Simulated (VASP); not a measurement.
Write the native input for VASP 6.6.1 that does the following.

```yaml
Task: relaxation of the atoms
Functional: PBE
Potentials_or_basis: VASP PAW PBE potentials, release 64 (Al, Ca_sv, N)
Cutoff: 520 eV
k_mesh: 1 × 1 × 1, shifted
Occupations: gaussian, width 0.01 eV
Spin: no spin polarisation
Dipole_correction: no
Further_INCAR_settings: LREAL = Auto; ALGO = Normal; EDIFF = 1e-06; IBRION = 2; EDIFFG = -0.03; NSW = 100
```

The structure of CaAl15N15 (a cell with a defect) lies in POSCAR:

```
CaAl15N15
1.0
    6.2595139100      0.0000000600      0.0000000000
   -3.1297570100      5.4208980300      0.0000000000
    0.0000000000      0.0000000000     10.0348065900
Al Ca N
15 1 15
Direct
    0.3333333300      0.1666666700      0.2496176900
    0.3333333300      0.1666666700      0.7496176900
    0.1666666700      0.3333333300      0.9996176900
    0.3333333300      0.6666666700      0.2496176900
    0.1666666700      0.8333333300      0.4996176900
    0.3333333300      0.6666666700      0.7496176900
    0.1666666700      0.8333333300      0.9996176900
    0.8333333300      0.1666666700      0.2496176900
    0.6666666700      0.3333333300      0.4996176900
    0.8333333300      0.1666666700      0.7496176900
    0.6666666700      0.3333333300      0.9996176900
    0.8333333300      0.6666666700      0.2496176900
    0.6666666700      0.8333333300      0.4996176900
    0.8333333300      0.6666666700      0.7496176900
    0.6666666700      0.8333333300      0.9996176900
    0.1666666700      0.3333333300      0.4996176900
    0.1666666700      0.3333333300      0.1903823100
    0.3333333300      0.1666666700      0.9403823100
    0.1666666700      0.3333333300      0.6903823100
    0.3333333300      0.6666666700      0.4403823100
    0.1666666700      0.8333333300      0.1903823100
    0.3333333300      0.6666666700      0.9403823100
    0.1666666700      0.8333333300      0.6903823100
    0.8333333300      0.1666666700      0.4403823100
    0.6666666700      0.3333333300      0.1903823100
    0.8333333300      0.1666666700      0.9403823100
    0.6666666700      0.3333333300      0.6903823100
    0.8333333300      0.6666666700      0.4403823100
    0.6666666700      0.8333333300      0.1903823100
    0.8333333300      0.6666666700      0.9403823100
    0.6666666700      0.8333333300      0.6903823100
```

These files were run (other wordings do the same):

INCAR

```
SYSTEM = CaAl15N15
  ALGO = Normal
  EDIFF = 1E-6
  EDIFFG = -0.03
  ENCUT = 520
  GGA = PE
  IBRION = 2
  ISIF = 2
  ISMEAR = 0
  LASPH = .True.
  LCHARG = .False.
  LREAL = Auto
  LWAVE = .False.
  NELM = 80
  NSW = 100
  PREC = Accurate
  SIGMA = 0.01
```

KPOINTS

```
Automatic mesh
0
Gamma
  1 1 1
  0.25 0.25 0.25
```

Potentials or basis: VASP PAW PBE potentials, release 64 (Al, Ca_sv, N).

Run with:

```bash
$ cat potpaw_PBE.64/Al/POTCAR potpaw_PBE.64/Ca_sv/POTCAR potpaw_PBE.64/N/POTCAR > POTCAR
$ mpirun -np 1 vasp_std > vasp.out
```

Results of the run:

The energy gained by relaxing is 77.4 meV/atom. The ionic steps are 16 and the pressure after relaxing is 4.3 GPa. The largest force after relaxing is 0.021 eV/Å and the band gap on the k mesh is 1.95 eV.

Caveat: the k points lie up to 0.58 Å⁻¹ apart.

It took 22 min on 1 thread of Intel(R) Xeon(R) 6975P-C (Granite Rapids), with other jobs on the host, peak memory 0.49 GiB.
